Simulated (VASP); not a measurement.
# Mo in VASP: single point with PBE

Aim: the single point of Mo with PBE.

All numbers are computed with VASP 6.6.1; they aren't measurements. Logs are shortened: lines on timing, memory, paths and dates and some standing lists are left out, and cuts for length are marked.

**1. The cell of the first run**

The cell holds a slab with vacuum, 3 atoms: a = 3.165 Å, b = 3.165 Å, c = 21.874 Å, α = 90.00°, β = 90.00°, γ = 90.00°.

**2. Single point, PBE**

File INCAR:

```
PREC     = Accurate       # precision mode
ENCUT    = 400            # plane-wave cutoff, eV
EDIFF    = 1E-6           # SCF threshold, eV
ISMEAR   = 1              # smearing method
SIGMA    = 0.1            # smearing width, eV
LREAL    = False          # projectors in reciprocal space
LASPH    = True           # aspherical terms in the spheres
NELM     = 120            # most SCF steps
ALGO     = Normal         # electronic algorithm
ISIF     = 2              # what is computed and relaxed
LWAVE    = False          # write WAVECAR
LCHARG   = True           # write CHGCAR
LDIPOL   = True         
IDIPOL   = 3            
DIPOL    = 0.5 0.5 0.637
GGA      = PE             # functional
LELF     = True           # ELF
LVHAR    = True         
LVACPOTAV= True         
NBANDS   = 28             # bands
GGA_COMPAT= False        
NELMDL   = -8
```

File KPOINTS:

```
regular mesh
0
Gamma
  10 10 1
```

File POSCAR:

```
Mo
1.0
    3.1646185120      0.0000000000      0.0000000000
    0.0000000000      3.1646185120      0.0000000000
    0.0000000000      0.0000000000     21.8744253820
Mo
3
Direct
    0.5000000000      0.5000000000      0.5684187191
    0.0000000000      0.0000000000      0.6393075806
    0.5000000000      0.5000000000      0.7040027157
```

Potentials or basis: VASP PAW PBE potentials, release 64 (Mo_sv).

Command:

```sh
$ cat potpaw_PBE.64/Mo_sv/POTCAR > POTCAR
$ mpirun -np 1 vasp_std > vasp.out
```

OUTCAR:

```text
PREC = Accurate
   ENCUT = 400
   EDIFF = 1E-6
   ISMEAR = 1
   LREAL = False
   LASPH = True
   NELM = 120
   ISIF = 2
   GGA = PE
   NELMDL = -8

 ion  position               nearest neighbor table
   1  0.500  0.500  0.568-   2 2.72   2 2.72   2 2.72   2 2.72   3 2.97
   2  0.000  0.000  0.639-   3 2.65   3 2.65   3 2.65   3 2.65   1 2.72   1 2.72   1 2.72   1 2.72

   3  0.500  0.500  0.704-   2 2.65   2 2.65   2 2.65   2 2.65   1 2.97

  LATTYP: Found a simple tetragonal cell.
 ALAT       =     3.1646185120
 C/A-ratio  =     6.9121839802

  Lattice vectors:

 A1 = (   3.1646185120,   0.0000000000,   0.0000000000)
 A2 = (   0.0000000000,   3.1646185120,   0.0000000000)
 A3 = (   0.0000000000,   0.0000000000,  21.8744253820)

Analysis of symmetry for initial positions (statically):
=====================================================================
 Subroutine PRICEL returns:
 Original cell was already a primitive cell.

 Routine SETGRP: Setting up the symmetry group for a
 simple tetragonal supercell.

 Subroutine GETGRP returns: Found  8 space group operations
 (whereof  8 operations were pure point group operations)
 out of a pool of 16 trial point group operations.

The static configuration has the point symmetry C_4v.

Analysis of symmetry for dynamics (positions and initial velocities):
=====================================================================
 Subroutine PRICEL returns:
 Original cell was already a primitive cell.

 Routine SETGRP: Setting up the symmetry group for a
 simple tetragonal supercell.

 Subroutine GETGRP returns: Found  8 space group operations
 (whereof  8 operations were pure point group operations)
 out of a pool of 16 trial point group operations.

The dynamic configuration has the point symmetry C_4v.

 Subroutine INISYM returns: Found  8 space group operations
 (whereof  8 operations are pure point group operations),
 and found     1 'primitive' translations

----------------------------------------------------------------------------------------

                                     Primitive cell

  volume of cell :     219.0682

  direct lattice vectors                    reciprocal lattice vectors
     3.164618512  0.000000000  0.000000000     0.315993854  0.000000000  0.000000000
     0.000000000  3.164618512  0.000000000     0.000000000  0.315993854  0.000000000
     0.000000000  0.000000000 21.874425382     0.000000000  0.000000000  0.045715487

  length of vectors
     3.164618512  3.164618512 21.874425382     0.315993854  0.315993854  0.045715487

[... 83 lines left out ...]
   NFREE  =      0    steps in history (QN), initial steepest desc. (CG)
   ISIF   =      2    stress and relaxation
   ISYM   =      2    0-nonsym 1-usesym 2-fastsym
   POTIM  = 0.5000    time-step for ionic-motion
   TEBEG  =    0.0;   TEEND  =   0.0 temperature during run
   PSTRESS=    0.0 pullay stress
   NELECT =      42.0000    total number of electrons
   NUPDOWN=      -1.0000    fix difference up-down
   EMIN   =  10.00;   EMAX   =-10.00  energy-range for DOS
   EFERMI =   0.00;   METHOD = LEGACY
   ISMEAR =     1;   SIGMA  =   0.10  broadening in eV -4-tet -1-fermi 0-gaus
   EFERMI_NEDOS =   21; number of points for ismear=-14 and -15
   IALGO  =     38    algorithm
   IMIX   =      4    mixing-type and parameters
     AMIX     =   0.40;   BMIX     =  1.00
     AMIX_MAG =   1.60;   BMIX_MAG =  1.00
  volume/ion in A,a.u.               =      73.02       492.78
  Fermi-wavevector in a.u.,A,eV,Ry     =   0.943984  1.783872 12.124240  0.891106
  Thomas-Fermi vector in A             =   2.071745
   LORBIT       =      0    0 simple, 1 ext, 2 COOP (PROOUT), +10 PAW based schemes
   GGA     = PE    functional components
   LHFCALC =     F    Hartree Fock is set to
   AEXX    =    0.0000 exact exchange contribution
   IVDW    =     0    specifies the selected vdW correction
   LEPSILON=     F    determine dielectric tensor
   LRPA    =     F    only Hartree local field effects (RPA)
 non-spin polarized calculation
 Methfessel and Paxton  Order N= 1 SIGMA  =   0.10
  energy-cutoff  :      400.00
  volume of cell :      219.07
 maximum number of plane-waves:      4008
 NGX is ok and might be reduce to    24

 dipolmoment           0.000000      0.000000      0.001100 electrons x Angstroem

 number of electron      42.0000007 magnetization

 dipolmoment           0.000000      0.000000     -0.006859 electrons x Angstroem

 Free energy of the ion-electron system (eV)
  ---------------------------------------------------
  ext. energy  EPLUGINS =         0.00000000
  ---------------------------------------------------
  free energy    TOTEN  =       -28.49278218 eV

  energy without entropy =      -28.48546725  energy(sigma->0) =      -28.49034387

 E-fermi :  -0.3931     XC(G=0):  -3.9426

 val. band max:       -0.4095790361   @ k =   0.2000   0.1000   0.0000
 cond. band min:      -0.3653650421   @ k =   0.3000   0.2000   0.0000
 fundamental gap:      0.0442139939
 Fermi energy:        -0.3930794477

 k-point     1 :       0.0000    0.0000    0.0000
  band No.  band energies     occupation
      1     -61.5628      2.00000
      2     -61.3069      2.00000
      3     -61.1442      2.00000
      4     -35.7736      2.00000
      5     -35.7736      2.00000
      6     -35.7645      2.00000
[... 640 lines left out ...]
     27       2.2093      0.00000
     28       2.8738      0.00000

------------------------ aborting loop because EDIFF is reached ----------------------------------------

  FORCE on cell =-STRESS in cart. coord.  units (eV):
  Direction    XX          YY          ZZ          XY          YZ          ZX
  --------------------------------------------------------------------------------------
  -------------------------------------------------------------------------------------
  Total       -5.9619886     -5.9619886     -1.2850336      0.0000000     -0.0000000      0.0000000
  in kB      -43.6035995    -43.6035995     -9.3982220      0.0000000     -0.0000000      0.0000000
  external PRESSURE =     -32.2018070 kB  Pullay stress =       0.0000000 kB

 VOLUME and BASIS-vectors are now :
 -----------------------------------------------------------------------------
  energy-cutoff  :      400.00
  volume of cell :      219.07
      direct lattice vectors                 reciprocal lattice vectors
     3.164618512  0.000000000  0.000000000     0.315993854  0.000000000  0.000000000
     0.000000000  3.164618512  0.000000000     0.000000000  0.315993854  0.000000000
     0.000000000  0.000000000 21.874425382     0.000000000  0.000000000  0.045715487

 POSITION                                       TOTAL-FORCE (eV/Angst)
 -----------------------------------------------------------------------------------
      1.58231      1.58231     12.43383         0.000000      0.000000      0.643316
      0.00000      0.00000     13.98449         0.000000     -0.000000     -0.654065
      1.58231      1.58231     15.39965         0.000000     -0.000000      0.010749
 -----------------------------------------------------------------------------------
    total drift:                                0.000000     -0.000000      0.001257

  FREE ENERGIE OF THE ION-ELECTRON SYSTEM (eV)
  ---------------------------------------------------
  free  energy   TOTEN  =       -28.4927821767 eV

  energy  without entropy=      -28.4854672547  energy(sigma->0) =      -28.49034387

 vacuum level on the upper side and lower side of the slab         3.603         3.729
```

OSZICAR:

```text
N       E                     dE             d eps       ncg     rms          rms(c)
DAV:   1     0.249605624797E+03    0.24961E+03   -0.24479E+04  1800   0.103E+03
DAV:   2    -0.226524133264E+02   -0.27226E+03   -0.26778E+03  1492   0.310E+02
DAV:   3    -0.314308506801E+02   -0.87784E+01   -0.83884E+01  1440   0.463E+01
[... 19 lines left out ...]
DAV:  23    -0.284927093113E+02   -0.70045E-04   -0.11958E-05  1272   0.144E-02    0.659E-03
DAV:  24    -0.284927608833E+02   -0.51572E-04   -0.76143E-06  1112   0.107E-02    0.406E-03
DAV:  25    -0.284927728919E+02   -0.12009E-04   -0.83563E-07   876   0.419E-03    0.152E-03
DAV:  26    -0.284927813948E+02   -0.85029E-05   -0.17080E-06   932   0.461E-03    0.196E-03
DAV:  27    -0.284927821767E+02   -0.78198E-06   -0.28565E-07   792   0.217E-03
   1 F= -.28492782E+02 E0= -.28490344E+02  d E =-.731492E-02
```

stdout:

```text
POSCAR found type information on POSCAR Mo
 POSCAR found :  1 types and       3 ions
 scaLAPACK will be used
 LDA part: xc-table for (Slater+PW92), standard interpolation
 POSCAR, INCAR and KPOINTS ok, starting setup
 FFT: planning ... GRIDC
 FFT: planning ... GRID_SOFT
 FFT: planning ... GRID
 WAVECAR not read
 entering main loop
 -----------------------------------------------------------------------------
|                                                                             |
|           W    W    AA    RRRRR   N    N  II  N    N   GGGG   !!!           |
|           W    W   A  A   R    R  NN   N  II  NN   N  G    G  !!!           |
|           W    W  A    A  R    R  N N  N  II  N N  N  G       !!!           |
|           W WW W  AAAAAA  RRRRR   N  N N  II  N  N N  G  GGG   !            |
|           WW  WW  A    A  R   R   N   NN  II  N   NN  G    G                |
|           W    W  A    A  R    R  N    N  II  N    N   GGGG   !!!           |
|                                                                             |
|     Did not find any points to average over, which means that no vacuum     |
|     field-free region was found. Please increase the size of  your cell     |
|     in the dimension of the dipole correction to obtain accurate            |
|     workfunction values.                                                    |
|                                                                             |
 -----------------------------------------------------------------------------
```

It took 2.3 min on 1 thread of Intel Xeon (Emerald Rapids), shared host; peak memory 0.29 GiB.

What came out:

```
Free energy            : -28.4928 eV
Largest force          : 0.654 eV/Å
Band gap on the k mesh : zero (bands 21 and 22 overlap by 1.33 eV)
```

Forces in eV/Å, atoms in the order of the input:
```
Mo   0.000  0.000  0.643
Mo   0.000  0.000 -0.654
Mo   0.000  0.000  0.011
```

The gap in the log of VASP goes by the Fermi energy; the results here count the filled bands.